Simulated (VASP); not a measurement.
Input of a VASP 6.6.1 run:

File POSCAR:

```
ZrS2
1.0
    3.6390988383      0.0000000000      0.0000000000
   -1.8195494191      3.1515520408      0.0000000000
    0.0000000000      0.0000000000      5.7155297483
Zr S
1 2
Direct
    0.0000000000      0.0000000000      0.0000000000
    0.3333333333      0.6666666667      0.2549569101
    0.6666666667      0.3333333333      0.7450430899
```

File INCAR.step1:

```
PREC = Accurate ; ENCUT = 550
ISMEAR = -1 ; SIGMA = 0.02
LREAL = False ; LASPH = True
NELM = 120 ; GGA = PE
ALGO = Normal ; EDIFF = 1E-5
LWAVE = True ; LCHARG = False
GGA_COMPAT = False ; IBRION = 2
ISIF = 3 ; EDIFFG = -0.005
NELMIN = 4 ; NSW = 100
```

Contents of INCAR.step2:

```
PREC = Accurate ; ENCUT = 550
EDIFF = 1E-7 ; ISMEAR = -1
SIGMA = 0.02 ; LREAL = False
LASPH = True ; NELM = 120
ALGO = Normal ; ISIF = 3
LWAVE = False ; LCHARG = False
METAGGA = R2SCAN ; LMIXTAU = True
LUSE_VDW = True ; IVDW_NL = 2
BPARAM = 11.95 ; CPARAM = 0.0093
IBRION = 2 ; NSW = 80
EDIFFG = -0.005 ; ISTART = 1
GGA_COMPAT = False ; NELMIN = 4
```

The input KPOINTS:

```
regular mesh
0
Gamma
  12 12 4
```

Potentials or basis: VASP PAW PBE potentials, release 64 (Zr_sv, S).

Launch:

```console
$ cat potpaw_PBE.64/Zr_sv/POTCAR potpaw_PBE.64/S/POTCAR > POTCAR
$ cp INCAR.step1 INCAR
$ mpirun -np 1 vasp_std > vasp.out
$ cp INCAR.step2 INCAR
$ mpirun -np 1 vasp_std > vasp.out
```

Problem. Predict the space group after relaxing (to 0.1 Å).

Solution. P-3m1 (No. 164).

Problem. Estimate the relaxed cell.

Solution. a = 3.674 Å, b = 3.674 Å, c = 5.856 Å, α = 90.00°, β = 90.00°, γ = 120.00°.

Step by step:
```csv
step,energy change (eV),largest force (eV/Å),pressure (GPa),volume (Å³)
1,0.0000,0.0499,1.62,65.55
2,-0.0012,0.3647,-1.55,67.67
3,-0.0058,0.2195,-0.11,66.66
4,-0.0093,0.1343,-0.02,66.95
5,-0.0109,0.0273,0.09,67.33
6,-0.0127,0.0191,0.08,67.60
7,-0.0148,0.0025,0.09,68.43
8,-0.0148,0.0016,0.09,68.39
9,-0.0147,0.0331,-0.25,68.64
10,-0.0148,0.0081,-0.01,68.46
11,-0.0148,0.0001,0.00,68.47
```

Caveat: the PAW data sets were made with another functional, which shifts forces and pressure a little.

Run time: the VASP run behind this (3 atoms in its input) needed 53 min (wall time) on one MPI rank of Intel Xeon Platinum 8488C (Sapphire Rapids). The host was shared with other jobs.
